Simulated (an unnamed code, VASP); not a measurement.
## Ni: VASP beside the unnamed code

Contents of INCAR:

```
SYSTEM = Ni
PREC     = Accurate       ! precision mode
ENCUT    = 600            ! plane-wave cutoff, eV
EDIFF    = 1E-6           ! SCF threshold, eV
ISMEAR   = -1             ! smearing method
SIGMA    = 0.05           ! smearing width, eV
LREAL    = .False.        ! projectors in reciprocal space
LASPH    = .True.         ! aspherical terms in the spheres
NELM     = 200            ! most SCF steps
ALGO     = Normal         ! electronic algorithm
ISIF     = 2              ! what is computed and relaxed
LWAVE    = .False.        ! write WAVECAR
LCHARG   = .False.        ! write CHGCAR
ISPIN    = 2              ! spin polarisation
MAGMOM   = 0.74           ! initial moments
LORBIT   = 11             ! projections on sites
LMAXMIX  = 4              ! l up to which the mixer works
GGA      = PE             ! functional
NBANDS   = 15             ! bands
GGA_COMPAT= .False.
```

KPOINTS

```
Automatic mesh
0
Gamma
  28 28 28
  0 0 0
```

POSCAR

```
Ni
1.0
    0.0000000000      1.7592260344      1.7592260344
    1.7592260344      0.0000000000      1.7592260344
    1.7592260344      1.7592260344      0.0000000000
Ni
1
Direct
    0.0000000000      0.0000000000      0.0000000000
```

Input for the unnamed code:

```yaml
crystal:
  lattice:
    - [0.0, 1.7592260344, 1.7592260344]
    - [1.7592260344, 0.0, 1.7592260344]
    - [1.7592260344, 1.7592260344, 0.0]
  atoms:
    - { symbol: Ni, position: [0.0, 0.0, 0.0], spin: 0.74 }
basis:
  ecutwfc: 420
kpoints:
  mp_grid: { grid: [28, 28, 28] }
hamiltonian:
  xc: pbe
  pseudopotentials: { kind: paw }
scf:
  occupations: { method: fermi_dirac, width: 0.05 }
output:
  forces: true
  stress: true
  eigenvalues: true
  populations: true
  eigenstates:
    nscf_kmesh: { grid: [30, 30, 30] }
    top_band: c13
    magnetocrystalline_anisotropy: {}
magnetization:
  spin_polarized: true
checkpoint:
  read: start.run
  write: ck
  compress: false
  write_wavefunctions: false
  write_every: 100000
```

Alike in both runs: task single point; functional PBE; k mesh 28 × 28 × 28; occupations fermi-dirac, width 0.05 eV; collinear spin.

|  | VASP | unnamed code |
| --- | --- | --- |
| version | VASP 6.6.1 | unnamed code |
| potentials or method | VASP PAW PBE potentials, release 64 (Ni) | scalar-relativistic, plane waves, PAW |
| plane-wave cutoff (eV) | 600 | 420 |
| valence electrons in the cell | 10 | 18 |

The unnamed code gave:

| Property | Result |
| --- | --- |
| gap on the k mesh at the Fermi level (eV) | none |
| pressure (GPa) | 0.1 |
| net moment per atom (μB) | 0.64 |
| size of the moment on the site where the two differ most (μB) | 0.67 |

**Question.** Estimate VASP's values.

**Answer.** gap on the k mesh at the Fermi level (eV): none; pressure (GPa): -0.2; net moment per atom (μB): 0.62; size of the moment on the site where the two differ most (μB): 0.63.

Site moments also hang on the region over which each program counts them. A gap of «none» marks a metal or a gap that the smearing closes. The functional is the same, so the differences come from potentials, cutoffs and numerics. VASP's potentials hold 10 valence electrons a cell and the unnamed code's 18, so a difference there can come from the potentials and not from the codes. The unnamed code's warnings: anisotropy in doubt, stability check not made.

How long it took:

- unnamed code: 12 s of wall time on 4 threads of an Intel Xeon Platinum 8559C (Emerald Rapids), started by `dft run input.yaml --threads 4 --pin off --max-ram 10240MiB --backend cpu --events-out ev --progress --plain --runs-dir out`.

Each run was timed once on a host shared with other jobs, which can slow it. A run may also have computed things that aren't shown. The unnamed code was a development build. These times show the scale of the cost.
